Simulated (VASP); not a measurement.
# Sc5AlN6 (P4/mmm) in VASP: single point with PBE

Aim: the single point of Sc5AlN6 with PBE.

All numbers are computed with VASP 6.6.1; they aren't measurements. Logs are shortened: lines on timing, memory, paths and dates and some standing lists are left out, and cuts for length are marked.

**1. The cell of the first run**

The structure is tetragonal, space group P4/mmm (No. 123). The conventional cell has a = 3.160 Å, b = 3.160 Å, c = 13.294 Å, α = 90.00°, β = 90.00°, γ = 90.00°. Within 2.8 Å of Sc (site symmetry 4mm) lie 6 N at 2.11 to 2.28 Å. Within 3.0 Å of Sc (site symmetry 4mm) lie 6 N at 2.23 to 2.31 Å. Sc (site symmetry 4/mmm) has 6 N at 2.23 to 2.26 Å within 3.0 Å. Al (site symmetry 4/mmm) has 6 N at 2.07 to 2.23 Å within 2.7 Å. N (site symmetry 4/mmm) has 2 Sc at 2.11 Å and 4 Al at 2.23 Å within 2.8 Å. N (site symmetry 4mm) has 1 Al at 2.07 Å and 5 Sc at 2.24 to 2.31 Å within 2.7 Å. Within 3.0 Å of N (site symmetry 4mm) lie 6 Sc at 2.23 to 2.28 Å. N (site symmetry 4/mmm) has 6 Sc at 2.23 to 2.27 Å within 3.0 Å.

**2. Single point, PBE**

File POSCAR:

```
Sc5AlN6
1.0
    3.1604587000      0.0000000000      0.0000000000
    0.0000000000      3.1604587000      0.0000000000
    0.0000000000      0.0000000000     13.2943238000
Sc Al N
5 1 6
Direct
    0.0000000000      0.0000000000      0.6587730000
    0.0000000000      0.0000000000      0.3412270000
    0.5000000000      0.5000000000      0.1706020000
    0.0000000000      0.0000000000      0.0000000000
    0.5000000000      0.5000000000      0.8293980000
    0.5000000000      0.5000000000      0.5000000000
    0.0000000000      0.0000000000      0.5000000000
    0.5000000000      0.5000000000      0.3440950000
    0.0000000000      0.0000000000      0.1699400000
    0.5000000000      0.5000000000      0.0000000000
    0.0000000000      0.0000000000      0.8300600000
    0.5000000000      0.5000000000      0.6559050000
```

File INCAR.step1:

```
PREC = Accurate ; ENCUT = 520
EDIFF = 1E-6 ; ISMEAR = 0
SIGMA = 0.01 ; LREAL = False
LASPH = True ; NELM = 80
ALGO = Normal ; ISIF = 2
LWAVE = False ; LCHARG = True
LMAXMIX = 4 ; GGA = PE
NBANDS = 56 ; KPAR = 4
```

File KPOINTS.step1:

```
Automatic mesh
0
Gamma
  12 12 4
```

File INCAR.step2:

```
PREC = Accurate ; ENCUT = 520
EDIFF = 1E-6 ; ISMEAR = -5
SIGMA = 0.01 ; LREAL = False
LASPH = True ; NELM = 80
ALGO = Normal ; ISIF = 2
LWAVE = False ; LCHARG = False
LMAXMIX = 4 ; GGA = PE
LORBIT = 11 ; NBANDS = 56
NEDOS = 1001 ; ICHARG = 11
KPAR = 4
```

File KPOINTS.step2:

```
Automatic mesh
0
Gamma
  18 18 6
```

Potentials or basis: VASP PAW PBE potentials, release 64 (Sc_sv, Al, N).

Command:

```bash
> cat potpaw_PBE.64/Sc_sv/POTCAR potpaw_PBE.64/Al/POTCAR potpaw_PBE.64/N/POTCAR > POTCAR
> cp INCAR.step1 INCAR
> cp KPOINTS.step1 KPOINTS
> mpirun -np 4 vasp_std > vasp.out
> cp INCAR.step2 INCAR
> cp KPOINTS.step2 KPOINTS
> mpirun -np 4 vasp_std > vasp.out
```

OUTCAR:

```text
PREC = Accurate
   ENCUT = 520
   EDIFF = 1E-6
   ISMEAR = -5
   LREAL = False
   LASPH = True
   NELM = 80
   ISIF = 2
   GGA = PE
   LORBIT = 11
   ICHARG = 11

 ion  position               nearest neighbor table
   1  0.000  0.000  0.659-   7 2.11  12 2.24  12 2.24  12 2.24  12 2.24  11 2.28   6 3.07   6 3.07
                             6 3.07   6 3.07   5 3.18   5 3.18   5 3.18   5 3.18
   2  0.000  0.000  0.341-   7 2.11   8 2.24   8 2.24   8 2.24   8 2.24   9 2.28   6 3.07   6 3.07
                             6 3.07   6 3.07   3 3.18   3 3.18   3 3.18   3 3.18
   3  0.500  0.500  0.171-   9 2.23   9 2.23   9 2.23   9 2.23  10 2.27   8 2.31   4 3.18   4 3.18
                             4 3.18   4 3.18   2 3.18   2 3.18   2 3.18   2 3.18
   4  0.000  0.000  0.000-  10 2.23  10 2.23  10 2.23  10 2.23  11 2.26   9 2.26   5 3.18   5 3.18
                             3 3.18   5 3.18   3 3.18   3 3.18   5 3.18   3 3.18
   5  0.500  0.500  0.829-  11 2.23  11 2.23  11 2.23  11 2.23  10 2.27  12 2.31   4 3.18   4 3.18
                             4 3.18   4 3.18   1 3.18   1 3.18   1 3.18   1 3.18
   6  0.500  0.500  0.500-   8 2.07  12 2.07   7 2.23   7 2.23   7 2.23   7 2.23   2 3.07   2 3.07
                             1 3.07   2 3.07   1 3.07   1 3.07   2 3.07   1 3.07
   7  0.000  0.000  0.500-   1 2.11   2 2.11   6 2.23   6 2.23   6 2.23   6 2.23
   8  0.500  0.500  0.344-   6 2.07   2 2.24   2 2.24   2 2.24   2 2.24   3 2.31
   9  0.000  0.000  0.170-   3 2.23   3 2.23   3 2.23   3 2.23   4 2.26   2 2.28
  10  0.500  0.500  0.000-   4 2.23   4 2.23   4 2.23   4 2.23   5 2.27   3 2.27
  11  0.000  0.000  0.830-   5 2.23   5 2.23   5 2.23   5 2.23   4 2.26   1 2.28
  12  0.500  0.500  0.656-   6 2.07   1 2.24   1 2.24   1 2.24   1 2.24   5 2.31

  LATTYP: Found a simple tetragonal cell.
 ALAT       =     3.1604587000
 C/A-ratio  =     4.2064538923

  Lattice vectors:

 A1 = (   3.1604587000,   0.0000000000,   0.0000000000)
 A2 = (   0.0000000000,   3.1604587000,   0.0000000000)
 A3 = (   0.0000000000,   0.0000000000,  13.2943238000)

Analysis of symmetry for initial positions (statically):
=====================================================================
 Subroutine PRICEL returns:
 Original cell was already a primitive cell.

 Routine SETGRP: Setting up the symmetry group for a
 simple tetragonal supercell.

 Subroutine GETGRP returns: Found 16 space group operations
 (whereof 16 operations were pure point group operations)
 out of a pool of 16 trial point group operations.

The static configuration has the point symmetry D_4h.

Analysis of symmetry for dynamics (positions and initial velocities):
=====================================================================
 Subroutine PRICEL returns:
[... 163 lines left out ...]
 Fermi weights with tetrahedron method with Bloechl corrections
  energy-cutoff  :      520.00
  volume of cell :      132.79
 maximum number of plane-waves:      3632
 NGX is ok and might be reduce to    24

 number of electron      88.0000002 magnetization

 Free energy of the ion-electron system (eV)
  ---------------------------------------------------
  ext. energy  EPLUGINS =         0.00000000
  ---------------------------------------------------
  free energy    TOTEN  =      -105.79703380 eV

  energy without entropy =     -105.79703380  energy(sigma->0) =     -105.79703380

 E-fermi :   6.0995     XC(G=0): -11.8801

 val. band max:        6.0897061566   @ k =   0.0000   0.0000   0.0000
 cond. band min:       6.1249814452   @ k =   0.0000   0.0000   0.0000
 fundamental gap:      0.0352752886
 Fermi energy:         6.0994786601

 k-point     1 :       0.0000    0.0000    0.0000
  band No.  band energies     occupation
      1     -42.2095      2.00000
      2     -42.1948      2.00000
      3     -42.0672      2.00000
      4     -41.9972      2.00000
      5     -41.9971      2.00000
      6     -21.0934      2.00000
[... 1405 lines left out ...]
     55      10.5609      0.00000
     56      10.5903      0.00000

 [... further k-points ...]

------------------------ aborting loop because EDIFF is reached ----------------------------------------

  FORCE on cell =-STRESS in cart. coord.  units (eV):
  Direction    XX          YY          ZZ          XY          YZ          ZX
  --------------------------------------------------------------------------------------
  -------------------------------------------------------------------------------------
  Total        0.6807883      0.6807883      0.7114413      0.0000000     -0.0000000      0.0000000
  in kB        8.2140276      8.2140276      8.5838701      0.0000000     -0.0000000      0.0000000
  external PRESSURE =       8.3373085 kB  Pullay stress =       0.0000000 kB

 VOLUME and BASIS-vectors are now :
 -----------------------------------------------------------------------------
  energy-cutoff  :      520.00
  volume of cell :      132.79
      direct lattice vectors                 reciprocal lattice vectors
     3.160458700  0.000000000  0.000000000     0.316409767  0.000000000  0.000000000
     0.000000000  3.160458700  0.000000000     0.000000000  0.316409767  0.000000000
     0.000000000  0.000000000 13.294323800     0.000000000  0.000000000  0.075220072

 POSITION                                       TOTAL-FORCE (eV/Angst)
 -----------------------------------------------------------------------------------
      0.00000      0.00000      8.75794        -0.000000      0.000000      0.030795
      0.00000      0.00000      4.53638         0.000000     -0.000000     -0.030795
      1.58023      1.58023      2.26804        -0.000000      0.000000      0.002645
      0.00000      0.00000      0.00000        -0.000000     -0.000000      0.000000
      1.58023      1.58023     11.02629        -0.000000     -0.000000     -0.002645
      1.58023      1.58023      6.64716        -0.000000     -0.000000      0.000000
      0.00000      0.00000      6.64716        -0.000000     -0.000000      0.000000
      1.58023      1.58023      4.57451         0.000000      0.000000      0.035298
      0.00000      0.00000      2.25924        -0.000000     -0.000000      0.002105
      1.58023      1.58023      0.00000        -0.000000     -0.000000      0.000000
      0.00000      0.00000     11.03509         0.000000     -0.000000     -0.002105
      1.58023      1.58023      8.71981        -0.000000      0.000000     -0.035298
 -----------------------------------------------------------------------------------
    total drift:                                0.000000     -0.000000      0.000000

  FREE ENERGIE OF THE ION-ELECTRON SYSTEM (eV)
  ---------------------------------------------------
  free  energy   TOTEN  =      -105.7970337951 eV

  energy  without entropy=     -105.7970337951  energy(sigma->0) =     -105.79703380

 total charge

# of ion       s       p       d       tot
------------------------------------------
    1        2.224   6.282   1.154   9.660
    2        2.224   6.282   1.154   9.660
    3        2.210   6.257   1.130   9.596
    4        2.212   6.264   1.139   9.615
    5        2.210   6.257   1.130   9.596
    6        0.304   0.322   0.000   0.626
    7        1.235   2.487   0.000   3.722
    8        1.240   2.487   0.000   3.727
    9        1.246   2.468   0.000   3.714
   10        1.246   2.467   0.000   3.713
   11        1.246   2.468   0.000   3.714
   12        1.240   2.487   0.000   3.727
--------------------------------------------------
tot         18.837  46.526   5.707  71.070
```

OUTCAR.step1:

```text
PREC = Accurate
   ENCUT = 520
   EDIFF = 1E-6
   ISMEAR = 0
   LREAL = False
[... 1684 lines left out ...]
      0.00000      0.00000      2.25924        -0.000000      0.000000      0.002102
      1.58023      1.58023      0.00000         0.000000      0.000000     -0.000000
      0.00000      0.00000     11.03509         0.000000      0.000000     -0.002102
      1.58023      1.58023      8.71981        -0.000000      0.000000     -0.034726
 -----------------------------------------------------------------------------------
    total drift:                                0.000000     -0.000000      0.000000

  FREE ENERGIE OF THE ION-ELECTRON SYSTEM (eV)
  ---------------------------------------------------
  free  energy   TOTEN  =      -105.7966125260 eV

  energy  without entropy=     -105.7966112980  energy(sigma->0) =     -105.79661191
```

OSZICAR.step1:

```text
N       E                     dE             d eps       ncg     rms          rms(c)
DAV:   1     0.154490352406E+04    0.15449E+04   -0.38807E+04  9416   0.175E+03
DAV:   2     0.138780613867E+03   -0.14061E+04   -0.13811E+04 11656   0.696E+02
DAV:   3    -0.107235219994E+03   -0.24602E+03   -0.23707E+03 15360   0.287E+02
DAV:   4    -0.130223993856E+03   -0.22989E+02   -0.22757E+02 15016   0.838E+01
DAV:   5    -0.131126421700E+03   -0.90243E+00   -0.89886E+00 15352   0.230E+01    0.350E+01
DAV:   6    -0.106504748500E+03    0.24622E+02   -0.15180E+02 14328   0.626E+01    0.147E+01
DAV:   7    -0.106023491137E+03    0.48126E+00   -0.92229E+00 15096   0.213E+01    0.974E+00
DAV:   8    -0.105846349414E+03    0.17714E+00   -0.15848E+00 13536   0.964E+00    0.346E+00
DAV:   9    -0.105797104654E+03    0.49245E-01   -0.15230E-01 13568   0.325E+00    0.628E-01
DAV:  10    -0.105798357661E+03   -0.12530E-02   -0.63069E-02 13824   0.117E+00    0.365E-01
DAV:  11    -0.105796537301E+03    0.18204E-02   -0.89138E-03 14472   0.635E-01    0.180E-01
DAV:  12    -0.105796596831E+03   -0.59530E-04   -0.35526E-03 14672   0.265E-01    0.819E-02
DAV:  13    -0.105796617301E+03   -0.20470E-04   -0.43720E-04 13536   0.150E-01    0.436E-02
DAV:  14    -0.105796616119E+03    0.11815E-05   -0.90495E-05 13440   0.712E-02    0.168E-02
DAV:  15    -0.105796612603E+03    0.35167E-05   -0.14485E-05 13184   0.246E-02    0.747E-03
DAV:  16    -0.105796612526E+03    0.76689E-07   -0.29651E-06  9712   0.118E-02
   1 F= -.10579661E+03 E0= -.10579661E+03  d E =-.122801E-05
```

Wall time 10 min (4 MPI ranks of Oxide Virtual Turin-like, shared host); peak memory 1.1 GiB.

Results:

| Property | Result |
| --- | --- |
| Valence electrons inside the program's atomic spheres | Sc 9.66, 9.60, 9.62 (each value once); Al 0.63; N 3.72, 3.73, 3.71 (each value once) |
